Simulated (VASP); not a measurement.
# BP24 (a cell with a defect) in VASP: single point with PBE+D3(BJ)

Aim: the single point of BP24 (a cell with a defect) with PBE+D3(BJ).

Everything below comes from runs of VASP 6.6.1. Logs are shortened: lines on timing, memory, paths and dates and some standing lists are left out, and cuts for length are marked.

### Step 1. The cell of the first run

The cell holds a defect, 25 atoms: a = 8.256 Å, b = 8.256 Å, c = 8.256 Å, α = 103.78°, β = 105.74°, γ = 119.38°.

### Step 2. Single point, PBE+D3(BJ) (with an interstitial atom, then relaxed in part)

INCAR reads:

```
SYSTEM = BP24
  ALGO = Normal
  EDIFF = 1E-6
  ENCUT = 520
  GGA = PE
  ISIF = 2
  ISMEAR = 0
  IVDW = 12
  LASPH = .True.
  LCHARG = .False.
  LREAL = Auto
  LWAVE = .False.
  NBANDS = 80
  NELM = 60
  PREC = Accurate
  SIGMA = 0.1
```

KPOINTS reads:

```
Automatic mesh
0
Gamma
  4 4 4
  0.5 0.5 0.5
```

POSCAR reads:

```
BP24
1.0
    4.9837863878     -5.0957603402     -4.1668625431
   -4.9837863878      5.0957603402     -4.1668625431
    4.9837863878      5.0957603402      4.1668625431
P B
24 1
Direct
    0.2112289337      0.4431650870      0.5651709633
    0.6822108533      0.9082353132      0.5468868784
    0.8551196405      0.4343813004      0.2388514669
    0.4856665718      0.3833780907      0.8742257672
    0.0561987470      0.9811420371      0.9458845941
    0.3673985494      0.9285953650      0.2255638081
    0.3946794643      0.1248209786      0.0739357497
    0.8166918780      0.4870965606     -0.0159089884
    0.0267666862      0.0808954448      0.7119798775
    0.7128831629      0.1016640681      0.3904248185
    0.1980097807      0.6063102729      0.3915416622
    0.6075210980      0.6387242319      0.7843921550
    0.6115701794      0.0524124082      0.7538536085
    0.1241265665      0.5648794452      0.7664087681
    0.3001864879      0.0783708631      0.4353477503
    0.9810176248      0.1496766060      0.1370225236
    0.4540280536      0.5594901072      0.1019783818
    0.7910248111      0.5834865105      0.4561951625
    0.4465191928      0.3965806161      0.2837305047
    0.9592487132      0.9242663450      0.2538303918
    0.1060004723      0.3775156947      0.9254893409
    0.7754927442      0.3826261785      0.6040330203
    0.2693293872      0.8911125107      0.5979867087
    0.6286975343      0.9142553863      0.9494081669
    0.8893324547      0.7533244310      0.0022794818
```

Potentials or basis: VASP PAW PBE potentials, release 64 (P, B).

On the command line:

```bash
> cat potpaw_PBE.64/P/POTCAR potpaw_PBE.64/B/POTCAR > POTCAR
> mpirun -np 1 vasp_std > vasp.out
```

OUTCAR:

```text
SYSTEM = BP24
   EDIFF = 1E-6
   ENCUT = 520
   GGA = PE
   ISIF = 2
   ISMEAR = 0
   IVDW = 12
   LASPH = .True.
   LREAL = Auto
   NELM = 60
   PREC = Accurate
 IVDW          = 12

 ion  position               nearest neighbor table
   1  0.211  0.443  0.565-  14 2.20  11 2.20  12 2.61
   2  0.682  0.908  0.547-  13 2.22   9 2.23  10 2.25
   3  0.855  0.434  0.239-  11 2.21   8 2.22  18 2.26
   4  0.486  0.383  0.874-   8 2.24  17 2.25  12 2.25   7 2.94   9 2.96
   5  0.056  0.981  0.946-  25 1.97   7 2.21  16 2.27   9 2.27  20 2.94  12 2.96
   6  0.367  0.929  0.226-  10 2.24   7 2.24  15 2.24
   7  0.395  0.125  0.074-   5 2.21   6 2.24  19 2.24   4 2.94
   8  0.817  0.487  0.984-  25 1.93   3 2.22   4 2.24  13 2.90  22 2.92
   9  0.027  0.081  0.712-   2 2.23   5 2.27  21 2.30   4 2.96
  10  0.713  0.102  0.390-   6 2.24   2 2.25  22 2.27
  11  0.198  0.606  0.392-   1 2.20   3 2.21  23 2.23
  12  0.608  0.639  0.784-  25 2.07  24 2.25   4 2.25   1 2.61   5 2.96
  13  0.612  0.052  0.754-  24 2.20   2 2.22  23 2.22   8 2.90
  14  0.124  0.565  0.766-   1 2.20  21 2.23  22 2.25
  15  0.300  0.078  0.435-   6 2.24  23 2.25  20 2.25
  16  0.981  0.150  0.137-  20 2.25   5 2.27  24 2.28  21 2.88
  17  0.454  0.559  0.102-  19 2.23   4 2.25  21 2.26
  18  0.791  0.583  0.456-  19 2.22  22 2.26   3 2.26
  19  0.447  0.397  0.284-  18 2.22  17 2.23   7 2.24
  20  0.959  0.924  0.254-  25 1.95  16 2.25  15 2.25   5 2.94
  21  0.106  0.378  0.925-  14 2.23  17 2.26   9 2.30  16 2.88
  22  0.775  0.383  0.604-  14 2.25  18 2.26  10 2.27   8 2.92
  23  0.269  0.891  0.598-  13 2.22  11 2.23  15 2.25
  24  0.629  0.914  0.949-  13 2.20  12 2.25  16 2.28
  25  0.889  0.753  0.002-   8 1.93  20 1.95   5 1.97  12 2.07

  LATTYP: Found a body centered orthorhombic cell.
 ALAT       =     8.3337250862
 B/A-ratio  =     1.1960525062
 C/A-ratio  =     1.2229249915

  Lattice vectors:

 A1 = (   4.9837863878,  -5.0957603402,   4.1668625431)
 A2 = (  -4.9837863878,  -5.0957603402,  -4.1668625431)
 A3 = (   4.9837863878,   5.0957603402,  -4.1668625431)

Analysis of symmetry for initial positions (statically):
=====================================================================
 Subroutine PRICEL returns:
 Original cell was already a primitive cell.

 Routine SETGRP: Setting up the symmetry group for a
 body centered orthorhombic supercell.

 Subroutine GETGRP returns: Found  1 space group operations
 (whereof  1 operations were pure point group operations)
 out of a pool of  8 trial point group operations.

The static configuration has the point symmetry C_1 .

Analysis of symmetry for dynamics (positions and initial velocities):
=====================================================================
 Subroutine PRICEL returns:
 Original cell was already a primitive cell.

 Routine SETGRP: Setting up the symmetry group for a
 body centered orthorhombic supercell.

 Subroutine GETGRP returns: Found  1 space group operations
 (whereof  1 operations were pure point group operations)
 out of a pool of  8 trial point group operations.

The dynamic configuration has the point symmetry C_1 .

 Subroutine INISYM returns: Found  1 space group operations
 (whereof  1 operations are pure point group operations),
 and found     1 'primitive' translations

----------------------------------------------------------------------------------------

                                     Primitive cell

  volume of cell :     423.2896

  direct lattice vectors                    reciprocal lattice vectors
     4.983786388 -5.095760340 -4.166862543     0.100325327  0.000000000 -0.119994359
    -4.983786388  5.095760340 -4.166862543     0.000000000  0.098120784 -0.119994359
     4.983786388  5.095760340  4.166862543     0.100325327  0.098120784  0.000000000

  length of vectors
     8.256369884  8.256369884  8.256369884     0.156409135  0.155004305  0.140331249

  position of ions in fractional coordinates (direct lattice)
     0.211228934  0.443165087  0.565170963
     0.682210853  0.908235313  0.546886878
     0.855119640  0.434381300  0.238851467
     0.485666572  0.383378091  0.874225767
     0.056198747  0.981142037  0.945884594
     0.367398549  0.928595365  0.225563808
[... 17 lines left out ...]
     0.628697534  0.914255386  0.949408167
     0.889332455  0.753324431  0.002279482

  ion indices of the primitive-cell ions
   primitive index   ion index
                 1           1
                 2           2
                 3           3
                 4           4
                 5           5
                 6           6
[... 17 lines left out ...]
                24          24
                25          25

----------------------------------------------------------------------------------------

 KPOINTS: Automatic mesh

Automatic generation of k-mesh.
 Grid dimensions read from file:
 generate k-points for:    4    4    4

 Generating k-lattice:

  Cartesian coordinates                     Fractional coordinates (reciprocal lattice)
     0.025081332  0.000000000 -0.029998590     0.250000000  0.000000000  0.000000000
     0.000000000  0.024530196 -0.029998590     0.000000000  0.250000000 -0.000000000
     0.025081332  0.024530196  0.000000000     0.000000000 -0.000000000  0.250000000

  Length of vectors
     0.039102284  0.038751076  0.035082812

  Shift w.r.t. Gamma in fractional coordinates (k-lattice)
     0.500000000  0.500000000  0.500000000

 Subroutine IBZKPT returns following result:
 ===========================================

 Found     32 irreducible k-points:

 Following reciprocal coordinates:
            Coordinates               Weight
  0.125000  0.125000  0.125000      2.000000
  0.125000  0.125000 -0.375000      2.000000
  0.125000 -0.375000  0.125000      2.000000
 -0.375000  0.125000  0.125000      2.000000
  0.375000  0.125000  0.125000      2.000000
  0.125000  0.375000  0.375000      2.000000
[... 16 lines left out ...]
 -0.375000 -0.125000  0.375000      2.000000
  0.125000 -0.125000  0.125000      2.000000
 [... further k-points ...]
   k-points           NKPTS =     32   k-points in BZ     NKDIM =     32   number of bands    NBANDS=     80
   number of dos      NEDOS =    301   number of ions     NIONS =     25
   total plane-waves  NPLWV = 262144
   dimension x,y,z NGX =    64 NGY =   64 NGZ =   64
   dimension x,y,z NGXF=   128 NGYF=  128 NGZF=  128
   ions per type =              24   1
   NGX,Y,Z   is equivalent  to a cutoff of  12.89, 12.89, 12.89 a.u.
   NGXF,Y,Z  is equivalent  to a cutoff of  25.77, 25.77, 25.77 a.u.
 SYSTEM =  BP24
   PREC   = accura    normal or accurate (medium, high low for compatibility)
   ISTART =      0    job   : 0-new  1-cont  2-samecut
   ICHARG =      2    charge: 1-file 2-atom 10-const
   ISPIN  =      1    spin polarized calculation?
   LNONCOLLINEAR =      F non collinear calculations
   LSORBIT =      F    spin-orbit coupling
   LASPH  =      T    aspherical Exc in radial PAW
   ENCUT  =  520.0 eV  38.22 Ry    6.18 a.u.  15.35 15.35 15.35*2*pi/ulx,y,z
   NELM   =     60;   NELMIN=  2; NELMDL= -5     # of ELM steps
   EDIFF  = 0.1E-05   stopping-criterion for ELM
   LREAL  =      T    real-space projection
   EDIFFG = 0.1E-04   stopping-criterion for IOM
   NSW    =      0    number of steps for IOM
   IBRION =     -1    ionic relax: 0-MD 1-quasi-New 2-CG
   NFREE  =      0    steps in history (QN), initial steepest desc. (CG)
   ISIF   =      2    stress and relaxation
   ISYM   =      2    0-nonsym 1-usesym 2-fastsym
   POTIM  = 0.5000    time-step for ionic-motion
   TEBEG  =    0.0;   TEEND  =   0.0 temperature during run
   PSTRESS=    0.0 pullay stress
   NELECT =     123.0000    total number of electrons
   NUPDOWN=      -1.0000    fix difference up-down
   EMIN   =  10.00;   EMAX   =-10.00  energy-range for DOS
   EFERMI =   0.00;   METHOD = LEGACY
   ISMEAR =     0;   SIGMA  =   0.10  broadening in eV -4-tet -1-fermi 0-gaus
   EFERMI_NEDOS =   21; number of points for ismear=-14 and -15
   IALGO  =     38    algorithm
   IMIX   =      4    mixing-type and parameters
     AMIX     =   0.40;   BMIX     =  1.00
     AMIX_MAG =   1.60;   BMIX_MAG =  1.00
  volume/ion in A,a.u.               =      16.93       114.26
  Fermi-wavevector in a.u.,A,eV,Ry     =   1.084336  2.049099 15.997530  1.175785
  Thomas-Fermi vector in A             =   2.220424
   LORBIT       =      0    0 simple, 1 ext, 2 COOP (PROOUT), +10 PAW based schemes
   GGA     = PE    functional components
   LHFCALC =     F    Hartree Fock is set to
   AEXX    =    0.0000 exact exchange contribution
   IVDW    =    12    specifies the selected vdW correction
   LEPSILON=     F    determine dielectric tensor
   LRPA    =     F    only Hartree local field effects (RPA)
 non-spin polarized calculation
 Gauss-broadening in eV      SIGMA  =   0.10
  energy-cutoff  :      520.00
  volume of cell :      423.29
 maximum number of plane-waves:     11439
 NGX is ok and might be reduce to    64

 number of electron     123.0000003 magnetization

 Free energy of the ion-electron system (eV)
  ---------------------------------------------------
  ext. energy  EPLUGINS =         0.00000000
  ---------------------------------------------------
  free energy    TOTEN  =      -132.31412747 eV

  energy without entropy =     -132.28709106  energy(sigma->0) =     -132.30060927

 E-fermi :   7.3276     XC(G=0): -10.3732

 val. band max:        7.3096093117   @ k =  -0.3750   0.3750   0.1250
 cond. band min:       7.3278064042   @ k =   0.3750  -0.1250   0.1250
 fundamental gap:      0.0181970924
 Fermi energy:         7.3275728732

 k-point     1 :       0.1250    0.1250    0.1250
  band No.  band energies     occupation
      1      -8.3464      2.00000
      2      -7.4716      2.00000
      3      -7.1626      2.00000
      4      -6.8137      2.00000
      5      -6.2389      2.00000
      6      -6.0611      2.00000
[... 65 lines left out ...]
     72       9.5663      0.00000
     73       9.7362      0.00000
[... 1746 lines left out ...]
     72       9.6112      0.00000
     73       9.7543      0.00000

 [... further k-points ...]

 [bands above 73 left out]

------------------------ aborting loop because EDIFF is reached ----------------------------------------

 Edisp (eV)   -9.91568

 E8    (eV) :    -3.7417

  FORCE on cell =-STRESS in cart. coord.  units (eV):
  Direction    XX          YY          ZZ          XY          YZ          ZX
  --------------------------------------------------------------------------------------
  -------------------------------------------------------------------------------------
  Total      -1.77051     1.42629    -0.20198    -0.75703    -2.47254    -2.35668
  in kB      -6.70150     5.39860    -0.76450    -2.86542    -9.35871    -8.92020
  external pressure =       -0.69 kB  Pullay stress =        0.00 kB

 VOLUME and BASIS-vectors are now :
 -----------------------------------------------------------------------------
  energy-cutoff  :      520.00
  volume of cell :      423.29
      direct lattice vectors                 reciprocal lattice vectors
     4.983786388 -5.095760340 -4.166862543     0.100325327  0.000000000 -0.119994359
    -4.983786388  5.095760340 -4.166862543     0.000000000  0.098120784 -0.119994359
     4.983786388  5.095760340  4.166862543     0.100325327  0.098120784  0.000000000

 POSITION                                       TOTAL-FORCE (eV/Angst)
 -----------------------------------------------------------------------------------
      1.66077      4.06187     -0.37178        -0.026085      0.049484     -0.012007
      1.59911      3.93857     -4.34837         0.004213      0.049707     -0.045888
      3.28725     -0.92685     -4.37791         0.004479      0.017694     -0.030726
      4.86674      3.93361      0.02159         0.016781      0.044475     -0.050152
      0.10437      9.53329     -0.38109         0.008873      0.030873     -0.021819
     -1.67272      4.00914     -4.46034        -0.005115      0.046922     -0.044334
[... 17 lines left out ...]
      3.30849      6.29309     -2.47322        -0.002957     -0.030490     -0.036941
      0.68920     -0.68145     -6.83523         0.000202      0.009090      0.004486
 -----------------------------------------------------------------------------------
    total drift:                               -0.004848     -0.006624      0.004360

  FREE ENERGIE OF THE ION-ELECTRON SYSTEM (eV)
  ---------------------------------------------------
  free  energy   TOTEN  =      -142.2298026636 eV

  energy  without entropy=     -142.2027662537  energy(sigma->0) =     -142.21628446
```

Run time: 16 min. Hardware: 1 thread of AMD EPYC 9R45 (Zen 5), shared host; peak memory 0.91 GiB.

Results:

```
Free energy                : -142.2298 eV
Pressure                   : -0.1 GPa
Largest force              : 0.074 eV/Å
Band gap on the k mesh     : zero (an odd number of electrons rules out a gap without spin polarisation)
Dispersion energy per atom : -0.397 eV
```

Forces on the atoms (eV/Å):
```
P   -0.026  0.049 -0.012
P    0.004  0.050 -0.046
P    0.004  0.018 -0.031
P    0.017  0.044 -0.050
P    0.009  0.031 -0.022
P   -0.005  0.047 -0.044
P   -0.007  0.045  0.050
P   -0.007  0.039  0.025
P   -0.006  0.045  0.036
P   -0.001  0.036  0.044
P    0.000  0.043  0.027
P   -0.001  0.029  0.014
P    0.011 -0.040  0.048
P    0.010 -0.050  0.037
P    0.003 -0.045  0.039
P    0.005 -0.056  0.047
P    0.000 -0.048  0.043
P   -0.012 -0.054  0.031
P    0.000 -0.039 -0.042
P   -0.010 -0.011 -0.047
P    0.003 -0.037 -0.039
P    0.000 -0.031 -0.044
P    0.010 -0.044 -0.034
P   -0.003 -0.030 -0.037
B    0.000  0.009  0.004
```

Stress tensor (GPa, compression positive):
```
-0.67 -0.29 -0.89
-0.29  0.54 -0.94
-0.89 -0.94 -0.08
```

Levels at points of the mesh, in eV from the Fermi level:
| k point | band 59 | band 60 | band 61 | band 62 | band 63 | band 64 |
| --- | --- | --- | --- | --- | --- | --- |
| (0.12, 0.12, 0.12) | -0.98 | -0.74 | -0.35 | 0.07 | 0.88 | 1.02 |

Caveat: the cell differs from its parent crystal (with an interstitial atom, then relaxed in part); an odd number of electrons without spin polarisation forces a metal; a magnetic or distorted state may lie lower.
